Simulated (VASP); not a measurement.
Here is a VASP 6.6.1 calculation.

File INCAR:

```
SYSTEM = Co
PREC = Accurate
ENCUT = 520
EDIFF = 1E-6
ISMEAR = -1
SIGMA = 0.1
LREAL = .FALSE.
LASPH = .TRUE.
NELM = 80
ALGO = Normal
ISIF = 2
LWAVE = .FALSE.
LCHARG = .TRUE.
GGA = CA
LELF = .TRUE.
LVHAR = .TRUE.
NBANDS = 10
```

KPOINTS

```
regular mesh
0
G
  16 16 16
  0 0 0
```

POSCAR

```
Co
1.0
    2.1637880210      0.0000000000      0.0000000000
    0.0000000000      2.1637880210      0.0000000000
    0.0000000000      0.0000000000      2.1637880210
Co
1
Direct
    0.0000000000      0.0000000000      0.0000000000
```

Potentials or basis: VASP PAW LDA potentials, release 64 (Co).

The run is started by

```bash
$ cat potpaw_LDA.64/Co/POTCAR > POTCAR
$ mpirun -np 1 vasp_std > vasp.out
```

Question: Estimate the band gap on the k mesh.

Answer: Zero (an odd number of electrons rules out a gap without spin polarisation).

Question: What does it give for the pressure?

Answer: 21.6 GPa.

Caveat: the cell stands under pressure; the run has no spin polarisation. Spin polarisation is off, so any magnetic state and its effect on volume and gap are missing.

Cost: the LDA single point behind this needed 14 s of wall time on one MPI rank of Intel Xeon 8259CL. The host was shared, so the time is rough.
